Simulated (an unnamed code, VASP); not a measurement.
## Ti in VASP and in the unnamed code

File INCAR:

```
PREC = Accurate
ENCUT = 520
EDIFF = 1E-7
ISMEAR = -1
SIGMA = 0.1
LREAL = F
LASPH = T
NELM = 80
ALGO = Normal
ISIF = 2
LWAVE = F
LCHARG = T
LELF = T
LVHAR = T
NBANDS = 12
```

File KPOINTS:

```
regular mesh
0
Gamma
  15 15 15
```

File POSCAR:

```
Ti
1.0
    0.0000000000      1.9189015576      1.9189015576
    1.9189015576      0.0000000000      1.9189015576
    1.9189015576      1.9189015576      0.0000000000
Ti
1
Direct
    0.0000000000      0.0000000000      0.0000000000
```

Input for the unnamed code:

```yaml
crystal:
  lattice:
    - [0.0, 1.9189015576, 1.9189015576]
    - [1.9189015576, 0.0, 1.9189015576]
    - [1.9189015576, 1.9189015576, 0.0]
  atoms:
    - { symbol: Ti, position: [0.0, 0.0, 0.0] }
hamiltonian:
  xc: lda
  pseudopotentials:
    kind: paw
    paw:
      Ti: "pseudopotentials/Ti.paw"
basis:
  ecutwfc: 420
  fft_grid_basis: typed
kpoints:
  mp_grid: { grid: [15, 15, 15], shift: [0, 0, 0] }
magnetization:
  spin_polarized: false
scf:
  occupations: { method: fermi_dirac, width: 0.1 }
  lower_state_search: "off"
output:
  stress: true
```

Alike in both runs: task single point; functional LDA; k mesh 15 × 15 × 15; occupations fermi-dirac, width 0.1 eV; no spin polarisation.

```csv
,VASP,unnamed code
version,VASP 6.6.1,unnamed code
potentials or method,"VASP PAW LDA potentials, release 64 (Ti_sv), cutoff 520 eV","plane waves (420 eV) with PAW, scalar-relativistic"
valence electrons in the cell,12,12
```

```tsv
	VASP	unnamed code	unnamed code less VASP
pressure (GPa)	18.7	19.1	+0.38
```

LDA's correlation is that of Perdew and Zunger in VASP and of Perdew and Wang (1992) in the unnamed code.

Run times:

|  | VASP | unnamed code |
| --- | --- | --- |
| wall time | not given | 1.3 s |
| run on | 1 core | 2 threads |
| processor | Intel Xeon 6975P-C (Granite Rapids) | Arm Neoverse V1 |
| launch command | `mpirun -np 1 vasp_std > vasp.out` | not recorded |

Each run was timed once on a shared host, so it is rough. A time includes anything else that the run computed. The unnamed code was a development build.
